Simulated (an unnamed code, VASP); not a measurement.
# ZnSe in VASP and in the unnamed code

INCAR

```
SYSTEM = ZnSe
PREC = Accurate
ENCUT = 400
EDIFF = 1E-6
ISMEAR = 0
SIGMA = 0.05
LREAL = .FALSE.
LASPH = .TRUE.
NELM = 120
ALGO = Normal
ISIF = 2
LWAVE = .FALSE.
LCHARG = .FALSE.
LDIPOL = .TRUE.
IDIPOL = 3
DIPOL = 0.5 0.5 0.415
GGA = PE
IVDW = 12
NBANDS = 86
GGA_COMPAT = .FALSE.
NELMDL = -8
```

File KPOINTS:

```
Automatic mesh
0
G
  2 2 1
  0 0 0
```

POSCAR

```
ZnSe
1.0
    7.9972834977      0.0000000000      0.0000000000
   -3.9986417489      6.9258506703      0.0000000000
    0.0000000000      0.0000000000     23.6630966454
Se Zn
8 8
Direct
    0.5000000000      0.0000000000      0.3380791669
    0.5000000000      0.5000000000      0.3380791669
    0.0000000000      0.0000000000      0.3380791669
    0.0000000000      0.5000000000      0.3380791669
    0.6567220054      0.8339093219      0.4902072393
    0.6799568363      0.3549642541      0.4817984453
    0.1766677554      0.8270773842      0.4896260677
    0.1799633314      0.3620990245      0.4849148695
    0.1666666667      0.8333333333      0.3725725107
    0.1666666667      0.3333333333      0.3725725107
    0.6666666667      0.8333333333      0.3725725107
    0.6666666667      0.3333333333      0.3725725107
    0.3448382396      0.6853801084      0.4343289069
    0.3327000107      0.1698041481      0.4881628018
    0.8513796144      0.7012241472      0.4576359581
    0.8408776964      0.1715717226      0.4712892602
```

Input for the unnamed code:

```yaml
crystal:
  lattice:
    - [7.9972834977, 0.0, 0.0]
    - [-3.9986417489, 6.9258506703, 0.0]
    - [0.0, 0.0, 23.6630966454]
  atoms:
    - { symbol: Se, position: [0.5, 0.0, 0.3380791669] }
    - { symbol: Se, position: [0.5, 0.5, 0.3380791669] }
    - { symbol: Se, position: [0.0, 0.0, 0.3380791669] }
    - { symbol: Se, position: [0.0, 0.5, 0.3380791669] }
    - { symbol: Zn, position: [0.1666666667, 0.8333333333, 0.3725725107] }
    - { symbol: Zn, position: [0.1666666667, 0.3333333333, 0.3725725107] }
    - { symbol: Zn, position: [0.6666666667, 0.8333333333, 0.3725725107] }
    - { symbol: Zn, position: [0.6666666667, 0.3333333333, 0.3725725107] }
    - { symbol: Se, position: [0.6567220054, 0.8339093219, 0.4902072393] }
    - { symbol: Se, position: [0.6799568363, 0.3549642541, 0.4817984453] }
    - { symbol: Se, position: [0.1766677554, 0.8270773842, 0.4896260677] }
    - { symbol: Se, position: [0.1799633314, 0.3620990245, 0.4849148695] }
    - { symbol: Zn, position: [0.3448382396, 0.6853801084, 0.4343289069] }
    - { symbol: Zn, position: [0.3327000107, 0.1698041481, 0.4881628018] }
    - { symbol: Zn, position: [0.8513796144, 0.7012241472, 0.4576359581] }
    - { symbol: Zn, position: [0.8408776964, 0.1715717226, 0.4712892602] }
basis:
  ecutwfc: 420
kpoints:
  mp_grid: { grid: [2, 2, 1] }
hamiltonian:
  xc: pbe
  dispersion: d3bj
scf:
  occupations: { method: gaussian, width: 0.05 }
output:
  forces: true
  eigenvalues: true
  write_density: true
  volumetric_format: npy
efield:
  axis: 3
  dipole_correction: true
  ramp_width: 0.04
```

Alike in both runs: task single point; functional PBE; dispersion D3(BJ); k mesh 2 × 2 × 1; occupations gaussian, width 0.05 eV; no spin polarisation.

|  | VASP | unnamed code |
| --- | --- | --- |
| version | VASP 6.6.1 | unnamed code |
| potentials or method | VASP PAW PBE potentials, release 64 (Se, Zn) | scalar-relativistic, plane waves, PAW |
| plane-wave cutoff (eV) | 400 | 420 |
| valence electrons in the cell | 144 | 224 |

The unnamed code gave:

| Quantity | Value |
| --- | --- |
| gap on the k mesh at the Fermi level (eV) | 0.98 |
| least direct gap on the mesh (eV) | 0.98 |
| rms of the force components (eV/Å) | 0.175 |

Problem. Which values does VASP return?

Solution. gap on the k mesh at the Fermi level (eV): 0.97; least direct gap on the mesh (eV): 0.97; rms of the force components (eV/Å): 0.171.

VASP's potentials hold 144 valence electrons a cell and the unnamed code's 224, so a difference there can come from the potentials and not from the codes.

The k mesh is coarse, so the values compare programs but aren't converged.

How long it took:

|  | VASP | unnamed code |
| --- | --- | --- |
| wall time | not given | 7.5 s |
| run on | 1 core | 4 threads |
| processor | virtual AMD Turin | Intel Xeon 6975P-C (Granite Rapids) |
| launch command | `mpirun -np 1 vasp_std > vasp.out` | `dft run input.yaml --threads 4 --pin off --max-ram 10240MiB --backend cpu --events-out ev --progress --plain --runs-dir out` |

Each time is that of a single run on a host shared with other jobs, which can slow it. A time includes anything else that the run computed. The unnamed code was a development build.
